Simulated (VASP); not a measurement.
## Li2O: single point with PBE

Li2O:

```
CELL_PARAMETERS angstrom
1.63544 0.94422 2.67151
-1.63544 0.94422 2.67151
0.00000 -1.88845 2.67151
ATOMIC_POSITIONS crystal
Li 0.25007 0.25007 0.25007
Li 0.74993 0.74993 0.74993
O 0.00000 0.00000 0.00000
```

| Quantity | Value |
| --- | --- |
| Program | VASP 6.6.1 |
| Task | single point |
| Functional | PBE |
| Potentials or basis | VASP PAW PBE potentials, release 64 (Li_sv, O) |
| Cutoff | 750 eV |
| k mesh | 9 × 9 × 9 |
| Occupations | gaussian, width 0.02 eV |
| Spin | no spin polarisation |
| Dipole correction | no |
| Further INCAR settings | ALGO = Normal; EDIFF = 1e-06; NBANDS = 13 |

```yaml
Pressure: -0.3 GPa
Largest_force: 0.004 eV/Å
Band_gap_on_the_k_mesh: 5.07 eV (least direct gap 5.23 eV)
```

Forces on the atoms (eV/Å):
```
Li   0.000  0.000 -0.004
Li   0.000  0.000  0.004
O    0.000  0.000  0.000
```

Levels at points of the mesh, in eV from the valence-band top:
```tsv
k point	band 2	band 3	band 4	band 5	band 6	band 7	band 8	band 9	band 10	band 11
(0.00, 0.00, 0.00)	-42.67	-15.44	0.00	0.00	0.00	5.23	11.91	11.91	11.91	18.95
```

Run time: 79 s on 1 thread of Intel Xeon 8259CL, on a shared host, peak memory 0.18 GiB.

A k mesh can miss the band edges.
